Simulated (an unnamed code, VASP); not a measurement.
**One calculation of Pb, two programs**

```
CELL_PARAMETERS angstrom
0.00000 2.44114 2.44114
2.44114 0.00000 2.44114
2.44114 2.44114 0.00000
ATOMIC_POSITIONS crystal
Pb 0.00000 0.00000 0.00000
```

Alike in both runs: functional LDA; k mesh 14 × 14 × 14; occupations gaussian, width 0.1 eV; no spin polarisation.

The unnamed code relaxed the structure, and its values are those at the end. VASP's run is a single point on that final structure, the one shown.

|  | VASP | unnamed code |
| --- | --- | --- |
| version | VASP 6.6.1 | unnamed code |
| potentials or method | VASP PAW LDA potentials, release 64 (Pb_d) | scalar-relativistic, plane waves, PAW |
| plane-wave cutoff (eV) | 500 | 420 |
| valence electrons in the cell | 14 | 14 |

The unnamed code gave:

* gap on the k mesh at the Fermi level (eV): none
* pressure (GPa): 0.0

Task: What did VASP give for the same quantities?

Result: gap on the k mesh at the Fermi level (eV): none; pressure (GPa): 0.1.

LDA's correlation is that of Perdew and Zunger in VASP and of Perdew and Wang (1992) in the unnamed code. A gap of «none» marks a metal or a gap that the smearing closes.

Neither program's run includes spin-orbit coupling.

Time and hardware:

- unnamed code: 10 s of wall time on 1 thread of an Intel Xeon Platinum 8375C (Ice Lake), started by `dft run input.yaml --threads 1 --pin off --max-ram 2560MiB --backend cpu --events-out ev --progress --plain --runs-dir out`.

Each run was timed once on a host shared with other jobs, which can slow it. The unnamed code's time covers its whole relaxation, of 4 steps. The unnamed code was a development build. These times show the scale of the cost.
